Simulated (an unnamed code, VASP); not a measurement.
**Cu in VASP and in the unnamed code**

The input POSCAR:

```
Cu
1.0
   -1.4427933200      1.4427933200      1.3760814500
    1.4427933200     -1.4427933200      1.3760814500
    1.4427933200      1.4427933200     -1.3760814500
Cu
1
Direct
    0.0000000000      0.0000000000      0.0000000000
```

File INCAR.step1:

```
ALGO = Normal ; EDIFF = 1E-4
ENCUT = 520 ; GGA = PE
ISMEAR = 0 ; LASPH = True
LCHARG = False ; LREAL = False
LWAVE = True ; NBANDS = 12
NELM = 80 ; PREC = Accurate
SIGMA = 0.1
```

INCAR.step2

```
ALGO = Normal ; EDIFF = 1E-6
ENCUT = 520 ; ISIF = 2
ISMEAR = 0 ; ISTART = 1
LASPH = True ; LCHARG = False
LMIXTAU = True ; LREAL = False
LWAVE = False ; METAGGA = R2SCAN
NBANDS = 12 ; NELM = 80
PREC = Accurate ; SIGMA = 0.1
```

Contents of KPOINTS:

```
k-points
0
Gamma
  22 22 22
```

Input for the unnamed code:

```yaml
crystal:
  lattice:
    - [-1.44279332, 1.44279332, 1.37608145]
    - [1.44279332, -1.44279332, 1.37608145]
    - [1.44279332, 1.44279332, -1.37608145]
  atoms:
    - { symbol: Cu, position: [0.0, 0.0, 0.0] }
basis:
  ecutwfc: 500
kpoints:
  mp_grid: { grid: [22, 22, 22] }
hamiltonian:
  xc: r2scan
scf:
  occupations: { method: gaussian, width: 0.1 }
output:
  forces: true
  stress: true
  eigenvalues: true
```

Alike in both runs: task single point; functional r2SCAN; k mesh 22 × 22 × 22; occupations gaussian, width 0.1 eV; no spin polarisation.

```csv
,VASP,unnamed code
version,VASP 6.6.1,unnamed code
potentials or method,"VASP PAW PBE potentials, release 64 (Cu)","scalar-relativistic, plane waves, PAW"
plane-wave cutoff (eV),520,500
valence electrons in the cell,11,19
```

|  | VASP | unnamed code | unnamed code less VASP |
| --- | --- | --- | --- |
| gap on the k mesh at the Fermi level (eV) | none | none | - |
| pressure (GPa) | 1.0 | 0.3 | -0.69 |
| traceless stress, the component that is largest in VASP (GPa) | -0.25 | -0.17 | +0.078 |

VASP's potentials were made for PBE, not for r2SCAN. A gap of «none» marks a metal or a gap that the smearing closes. The functional is the same, so the differences come from potentials, cutoffs and numerics. VASP's potentials hold 11 valence electrons a cell and the unnamed code's 19, so a difference there can come from the potentials and not from the codes.

Run times:

- unnamed code: 5 s of wall time on 1 thread of an AMD EPYC 9R45 (Zen 5), started by `dft run input.yaml --threads 1 --pin off --max-ram 2560MiB --backend cpu --events-out ev --progress --plain --runs-dir out`.

Each run was timed once on a shared host, so it is rough. A run may also have computed things that aren't shown. The unnamed code was a development build.
